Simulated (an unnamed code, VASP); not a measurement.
## WC in VASP and in the unnamed code

```
CELL_PARAMETERS angstrom
2.94773 0.00000 0.00000
-1.47387 2.55281 0.00000
0.00000 0.00000 5.49332
ATOMIC_POSITIONS crystal
W 0.33333 0.66667 0.25000
W 0.66667 0.33333 0.75000
C 0.00000 0.00000 0.00000
C 0.00000 0.00000 0.50000
```

Change from the starting cell: species swapped into the BiPd type (P6_3/mmc, No. 194).

Alike in both runs: functional PBE; k mesh 6 × 6 × 4; occupations gaussian, width 0.2 eV; no spin polarisation.

The unnamed code relaxed the structure, and its values are those at the end. VASP's run is a single point on that final structure, the one shown.

|  | VASP | unnamed code |
| --- | --- | --- |
| version | VASP 6.6.1 | unnamed code |
| potentials or method | VASP PAW PBE potentials, release 64 (W_sv, C_h) | scalar-relativistic, plane waves, PAW |
| plane-wave cutoff (eV) | 1300 | 420 |
| valence electrons in the cell | 36 | 36 |

```csv
,VASP,unnamed code,unnamed code less VASP
gap on the k mesh at the Fermi level (eV),none,none,-
pressure (GPa),1.2,0.1,-1.06
```

A gap of «none» marks a metal or a gap that the smearing closes.

The k mesh is coarse, so the values compare programs but aren't converged. Spin-orbit coupling is off throughout.

Time and hardware:

|  | VASP | unnamed code |
| --- | --- | --- |
| wall time | not given | 13 s |
| run on | 1 core | 1 thread |
| processor | AMD EPYC 7571 | Arm Neoverse V2 |
| launch command | `mpirun -np 1 vasp_std > vasp.out` | `dft run input.yaml --threads 1 --pin off --max-ram 2560MiB --backend cpu --events-out ev --progress --plain --runs-dir out` |

Each time is that of a single run on a host shared with other jobs, which can slow it. The unnamed code's time covers its whole relaxation, of 9 steps. The unnamed code was a development build. These times show the scale of the cost.
